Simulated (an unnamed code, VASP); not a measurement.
One calculation of C, two programs

```
CELL_PARAMETERS angstrom
-1.23278 2.13410 0.00000
-1.23278 0.00000 -3.39788
-3.69834 -2.13410 0.00000
ATOMIC_POSITIONS crystal
C 0.24745 0.01048 0.91404
C 0.75264 0.98952 0.41926
C 0.24986 0.00035 0.58327
C 0.75005 0.99965 0.08343
```

Change from the starting cell: mode 4 frozen in at -0.017 Å and mode 6 at -0.018 Å (largest displacements).

Alike in both runs: task single point; functional PBE; dispersion D3(BJ); k mesh 14 × 10 × 8; occupations gaussian, width 0.03 eV; no spin polarisation.

```csv
,VASP,unnamed code
version,VASP 6.6.1,unnamed code
potentials or method,"VASP PAW PBE potentials, release 64 (C)","scalar-relativistic, plane waves, PAW"
plane-wave cutoff (eV),520,520
valence electrons in the cell,16,16
```

The unnamed code gave:

| Property | Result |
| --- | --- |
| gap on the k mesh at the Fermi level (eV) | 0.46 |
| least direct gap on the mesh (eV) | 0.56 |
| pressure (GPa) | -0.2 |
| traceless stress, the component that is largest in VASP (GPa) | 0.02 |
| rms of the force components (eV/Å) | 0.211 |

Which values does VASP return?

gap on the k mesh at the Fermi level (eV): 0.46; least direct gap on the mesh (eV): 0.56; pressure (GPa): 0.3; traceless stress, the component that is largest in VASP (GPa): -0.51; rms of the force components (eV/Å): 0.210.

Atom by atom the forces differ by 0.001 eV/Å (rms over components).

Cost of the runs:

|  | VASP | unnamed code |
| --- | --- | --- |
| wall time | not given | 9.2 s |
| run on | 1 core | 4 threads |
| processor | Intel Xeon 6975P-C (Granite Rapids) | Arm Neoverse V2 |
| launch command | `mpirun -np 1 vasp_std > vasp.out` | `dft run input.yaml --threads 4 --pin off --max-ram 8192MiB --backend cpu --events-out ev --progress --plain --runs-dir out` |

Each run was timed once on a host shared with other jobs, which can slow it. A run may also have computed things that aren't shown. The unnamed code was a development build.
